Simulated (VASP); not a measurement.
# Sb in VASP: single point with PBE+D3(BJ)

Aim: the single point of Sb with PBE+D3(BJ).

Program: VASP 6.6.1. These are calculated values, not measurements. Logs are shortened: lines on timing, memory, paths and dates and some standing lists are left out, and cuts for length are marked.

## (1) The cell of the first run

The cell holds a slab with vacuum, 2 atoms: a = 4.056 Å, b = 4.056 Å, c = 26.600 Å, α = 90.00°, β = 90.00°, γ = 120.00°.

## (2) Single point, PBE+D3(BJ)

Input file INCAR:

```
SYSTEM = Sb
  PREC = Accurate
  ENCUT = 400
  EDIFF = 1E-6
  ISMEAR = 0
  SIGMA = 0.04
  LREAL = .FALSE.
  LASPH = .TRUE.
  NELM = 120
  ALGO = Normal
  ISIF = 2
  LWAVE = .FALSE.
  LCHARG = .FALSE.
  LDIPOL = .TRUE.
  IDIPOL = 3
  DIPOL = 0.5 0.5 0.294
  GGA = PE
  IVDW = 12
  NBANDS = 12
  GGA_COMPAT = .FALSE.
  NELMDL = -8
```

Input file KPOINTS:

```
Automatic mesh
0
G
  12 12 1
  0 0 0
```

Input file POSCAR:

```
Sb
1.0
    4.0563946205      0.0000000000      0.0000000000
   -2.0281973103      3.5129407891      0.0000000000
    0.0000000000      0.0000000000     26.6000000000
Sb
2
Direct
    0.3333333333      0.6666666667      0.2628744645
    0.6666666667      0.3333333333      0.3250616738
```

Potentials or basis: VASP PAW PBE potentials, release 64 (Sb).

Launch:

```bash
$ cat potpaw_PBE.64/Sb/POTCAR > POTCAR
$ mpirun -np 1 vasp_std > vasp.out
```

OUTCAR:

```text
SYSTEM = Sb
   PREC = Accurate
   ENCUT = 400
   EDIFF = 1E-6
   ISMEAR = 0
   LREAL = .FALSE.
   LASPH = .TRUE.
   NELM = 120
   ISIF = 2
   GGA = PE
   IVDW = 12
   NELMDL = -8
 IVDW          = 12

 ion  position               nearest neighbor table
   1  0.333  0.667  0.263-   2 2.87   2 2.87   2 2.87
   2  0.667  0.333  0.325-   1 2.87   1 2.87   1 2.87

  LATTYP: Found a hexagonal cell.
 ALAT       =     4.0563946205
 C/A-ratio  =     6.5575474007

  Lattice vectors:

 A1 = (   4.0563946205,   0.0000000000,   0.0000000000)
 A2 = (  -2.0281973103,   3.5129407891,   0.0000000000)
 A3 = (   0.0000000000,   0.0000000000,  26.6000000000)

Analysis of symmetry for initial positions (statically):
=====================================================================
 Subroutine PRICEL returns:
 Original cell was already a primitive cell.

 Routine SETGRP: Setting up the symmetry group for a
 hexagonal supercell.

 Subroutine GETGRP returns: Found 12 space group operations
 (whereof  6 operations were pure point group operations)
 out of a pool of 24 trial point group operations.

The static configuration has the point symmetry C_3v.
 The point group associated with its full space group is D_3d.

Analysis of symmetry for dynamics (positions and initial velocities):
=====================================================================
 Subroutine PRICEL returns:
 Original cell was already a primitive cell.

 Routine SETGRP: Setting up the symmetry group for a
 hexagonal supercell.

 Subroutine GETGRP returns: Found 12 space group operations
 (whereof  6 operations were pure point group operations)
 out of a pool of 24 trial point group operations.

The dynamic configuration has the point symmetry C_3v.
 The point group associated with its full space group is D_3d.

 Subroutine INISYM returns: Found 12 space group operations
 (whereof  6 operations are pure point group operations),
 and found     1 'primitive' translations

----------------------------------------------------------------------------------------

                                     Primitive cell

  volume of cell :     379.0467

  direct lattice vectors                    reciprocal lattice vectors
     4.056394620  0.000000000  0.000000000     0.246524338  0.142330893  0.000000000
    -2.028197310  3.512940789  0.000000000     0.000000000  0.284661786  0.000000000
     0.000000000  0.000000000 26.600000000     0.000000000  0.000000000  0.037593985

  length of vectors
     4.056394620  4.056394621 26.600000000     0.284661786  0.284661786  0.037593985

  position of ions in fractional coordinates (direct lattice)
     0.333333333  0.666666667  0.262874465
     0.666666667  0.333333333  0.325061674

  ion indices of the primitive-cell ions
   primitive index   ion index
                 1           1
                 2           2

----------------------------------------------------------------------------------------

 KPOINTS: Automatic mesh

Automatic generation of k-mesh.
 Grid dimensions read from file:
 generate k-points for:   12   12    1

 Generating k-lattice:

  Cartesian coordinates                     Fractional coordinates (reciprocal lattice)
     0.020543695  0.011860908  0.000000000     0.083333333  0.000000000  0.000000000
     0.000000000  0.023721816  0.000000000     0.000000000  0.083333333  0.000000000
     0.000000000  0.000000000  0.037593985     0.000000000  0.000000000  1.000000000

  Length of vectors
     0.023721816  0.023721816  0.037593985

  Shift w.r.t. Gamma in fractional coordinates (k-lattice)
     0.000000000  0.000000000  0.000000000

 Subroutine IBZKPT returns following result:
 ===========================================

 Found     19 irreducible k-points:

 Following reciprocal coordinates:
            Coordinates               Weight
  0.000000  0.000000  0.000000      1.000000
  0.083333 -0.000000  0.000000      6.000000
  0.166667 -0.000000  0.000000      6.000000
  0.250000 -0.000000  0.000000      6.000000
  0.333333 -0.000000  0.000000      6.000000
  0.416667 -0.000000  0.000000      6.000000
[... 11 lines left out ...]
  0.333333  0.250000  0.000000     12.000000
  0.333333  0.333333  0.000000      2.000000
   k-points           NKPTS =     19   k-points in BZ     NKDIM =     19   number of bands    NBANDS=     12
   number of dos      NEDOS =    301   number of ions     NIONS =      2
   total plane-waves  NPLWV = 141120
   dimension x,y,z NGX =    28 NGY =   28 NGZ =  180
   dimension x,y,z NGXF=    56 NGYF=   56 NGZF=  360
   ions per type =               2
   NGX,Y,Z   is equivalent  to a cutoff of  11.48, 11.48, 11.25 a.u.
   NGXF,Y,Z  is equivalent  to a cutoff of  22.95, 22.95, 22.50 a.u.
 SYSTEM =  Sb
   PREC   = accura    normal or accurate (medium, high low for compatibility)
   ISTART =      0    job   : 0-new  1-cont  2-samecut
   ICHARG =      2    charge: 1-file 2-atom 10-const
   ISPIN  =      1    spin polarized calculation?
   LNONCOLLINEAR =      F non collinear calculations
   LSORBIT =      F    spin-orbit coupling
   LASPH  =      T    aspherical Exc in radial PAW
   ENCUT  =  400.0 eV  29.40 Ry    5.42 a.u.   6.61  6.61 43.38*2*pi/ulx,y,z
   NELM   =    120;   NELMIN=  2; NELMDL= -8     # of ELM steps
   EDIFF  = 0.1E-05   stopping-criterion for ELM
   LREAL  =      F    real-space projection
   EDIFFG = 0.1E-04   stopping-criterion for IOM
   NSW    =      0    number of steps for IOM
   IBRION =     -1    ionic relax: 0-MD 1-quasi-New 2-CG
   NFREE  =      0    steps in history (QN), initial steepest desc. (CG)
   ISIF   =      2    stress and relaxation
   ISYM   =      2    0-nonsym 1-usesym 2-fastsym
   POTIM  = 0.5000    time-step for ionic-motion
   TEBEG  =    0.0;   TEEND  =   0.0 temperature during run
   PSTRESS=    0.0 pullay stress
   NELECT =      10.0000    total number of electrons
   NUPDOWN=      -1.0000    fix difference up-down
   EMIN   =  10.00;   EMAX   =-10.00  energy-range for DOS
   EFERMI =   0.00;   METHOD = LEGACY
   ISMEAR =     0;   SIGMA  =   0.04  broadening in eV -4-tet -1-fermi 0-gaus
   EFERMI_NEDOS =   21; number of points for ismear=-14 and -15
   IALGO  =     38    algorithm
   IMIX   =      4    mixing-type and parameters
     AMIX     =   0.40;   BMIX     =  1.00
     AMIX_MAG =   1.60;   BMIX_MAG =  1.00
  volume/ion in A,a.u.               =     189.52      1278.97
  Fermi-wavevector in a.u.,A,eV,Ry     =   0.487353  0.920964  3.231564  0.237513
  Thomas-Fermi vector in A             =   1.488593
   LORBIT       =      0    0 simple, 1 ext, 2 COOP (PROOUT), +10 PAW based schemes
   GGA     = PE    functional components
   LHFCALC =     F    Hartree Fock is set to
   AEXX    =    0.0000 exact exchange contribution
   IVDW    =    12    specifies the selected vdW correction
   LEPSILON=     F    determine dielectric tensor
   LRPA    =     F    only Hartree local field effects (RPA)
 non-spin polarized calculation
 Gauss-broadening in eV      SIGMA  =   0.04
  energy-cutoff  :      400.00
  volume of cell :      379.05
 maximum number of plane-waves:      6987
 NGX is ok and might be reduce to    28

 number of electron      10.0000000 magnetization

 dipolmoment           0.000000      0.000000     -0.000011 electrons x Angstroem

 number of electron       9.9999999 magnetization

 dipolmoment           0.000000      0.000000      0.000002 electrons x Angstroem

 Free energy of the ion-electron system (eV)
  ---------------------------------------------------
  ext. energy  EPLUGINS =         0.00000000
  ---------------------------------------------------
  free energy    TOTEN  =        -8.09745677 eV

  energy without entropy =       -8.09745677  energy(sigma->0) =       -8.09745677

 E-fermi :  -2.7070     XC(G=0):  -2.0554

 val. band max:       -2.8842629566   @ k =   0.0000   0.0000   0.0000
 cond. band min:      -1.7295034442   @ k =   0.3333  -0.0000   0.0000
 fundamental gap:      1.1547595124
 Fermi energy:        -2.7070073719

 k-point     1 :       0.0000    0.0000    0.0000
  band No.  band energies     occupation
      1     -14.4391      2.00000
      2      -9.3597      2.00000
      3      -3.7070      2.00000
      4      -2.8843      2.00000
      5      -2.8843      2.00000
      6      -1.2299      0.00000
      7      -0.0890      0.00000
      8      -0.0890      0.00000
      9       1.2636      0.00000
     10       1.5364      0.00000
     11       1.9946      0.00000
     12       2.2936      0.00000

 k-point     2 :       0.0833   -0.0000    0.0000
  band No.  band energies     occupation
      1     -14.3621      2.00000
      2      -9.3487      2.00000
      3      -3.6692      2.00000
      4      -3.6457      2.00000
      5      -3.0657      2.00000
      6      -0.7551      0.00000
      7      -0.1679      0.00000
      8       0.0815      0.00000
      9       1.3741      0.00000
     10       1.6224      0.00000
     11       2.0783      0.00000
     12       2.3809      0.00000

 k-point     3 :       0.1667   -0.0000    0.0000
  band No.  band energies     occupation
      1     -14.1336      2.00000
      2      -9.3504      2.00000
      3      -4.7833      2.00000
      4      -3.5853      2.00000
      5      -3.4654      2.00000
      6      -1.1456      0.00000
      7       0.4034      0.00000
      8       0.4423      0.00000
      9       1.6303      0.00000
     10       1.8816      0.00000
     11       2.3217      0.00000
     12       2.6283      0.00000
[... 211 lines left out ...]
 k-point    18 :       0.3333    0.2500    0.0000
  band No.  band energies     occupation
      1     -12.0183      2.00000
      2     -11.0128      2.00000
      3      -6.4349      2.00000
      4      -5.2093      2.00000
      5      -4.4877      2.00000
      6      -1.3687      0.00000
      7       0.2120      0.00000
      8       0.7510      0.00000
      9       3.3467      0.00000
     10       3.8506      0.00000
     11       4.1324      0.00000
     12       4.5981      0.00000

 k-point    19 :       0.3333    0.3333    0.0000
  band No.  band energies     occupation
      1     -11.5023      2.00000
      2     -11.5023      2.00000
      3      -6.6151      2.00000
      4      -4.8390      2.00000
      5      -4.8390      2.00000
      6      -1.5808      0.00000
      7       0.6064      0.00000
      8       0.6064      0.00000
      9       3.6132      0.00000
     10       4.4462      0.00000
     11       4.4462      0.00000
     12       4.9028      0.00000

------------------------ aborting loop because EDIFF is reached ----------------------------------------

 vacuum level on the upper side and lower side of the slab       (xc-potential included)        -0.008        -0.008

 Edisp (eV)   -0.47616

 E8    (eV) :    -0.2370

  FORCE on cell =-STRESS in cart. coord.  units (eV):
  Direction    XX          YY          ZZ          XY          YZ          ZX
  --------------------------------------------------------------------------------------
  -------------------------------------------------------------------------------------
  Total       0.13227     0.13227     0.14882    -0.00000     0.00000     0.00000
  in kB       0.55908     0.55908     0.62906    -0.00000     0.00000     0.00000
  external pressure =        0.58 kB  Pullay stress =        0.00 kB

 VOLUME and BASIS-vectors are now :
 -----------------------------------------------------------------------------
  energy-cutoff  :      400.00
  volume of cell :      379.05
      direct lattice vectors                 reciprocal lattice vectors
     4.056394620  0.000000000  0.000000000     0.246524338  0.142330893  0.000000000
    -2.028197310  3.512940789  0.000000000     0.000000000  0.284661786  0.000000000
     0.000000000  0.000000000 26.600000000     0.000000000  0.000000000  0.037593985

 POSITION                                       TOTAL-FORCE (eV/Angst)
 -----------------------------------------------------------------------------------
     -0.00000      2.34196      6.99246        -0.000000      0.000000     -0.093550
      2.02820      1.17098      8.64664         0.000000     -0.000000      0.093550
 -----------------------------------------------------------------------------------
    total drift:                                0.000000      0.000000      0.000013

  FREE ENERGIE OF THE ION-ELECTRON SYSTEM (eV)
  ---------------------------------------------------
  free  energy   TOTEN  =        -8.5736120994 eV

  energy  without entropy=       -8.5736120994  energy(sigma->0) =       -8.57361210

 vacuum level on the upper side and lower side of the slab         1.806         1.806
```

Run time: 1.9 min. Hardware: 1 thread of AMD EPYC (Zen 3), shared host; peak memory 0.34 GiB.

Results:

| Property | Result |
| --- | --- |
| Free energy | -8.5736 eV |
| Largest force | 0.094 eV/Å |
| Band gap on the k mesh | 1.15 eV (least direct gap 1.65 eV) |
| Dispersion energy per atom | -0.238 eV |

Forces in eV/Å, atoms in the order of the input:
```
Sb   0.000  0.000 -0.094
Sb   0.000  0.000  0.094
```

Levels at points of the mesh, in eV from the valence-band top:
| k point | band 2 | band 3 | band 4 | band 5 | band 6 | band 7 | band 8 | band 9 |
| --- | --- | --- | --- | --- | --- | --- | --- | --- |
| (0.00, 0.00, 0.00) | -6.48 | -0.82 | 0.00 | 0.00 | 1.65 | 2.80 | 2.80 | 4.15 |
| (0.50, 0.00, 0.00) | -7.92 | -3.14 | -1.65 | -1.64 | 1.56 | 2.27 | 3.51 | 4.91 |

Caveat: spin-orbit coupling is left out, which moves the levels of the heavy elements.
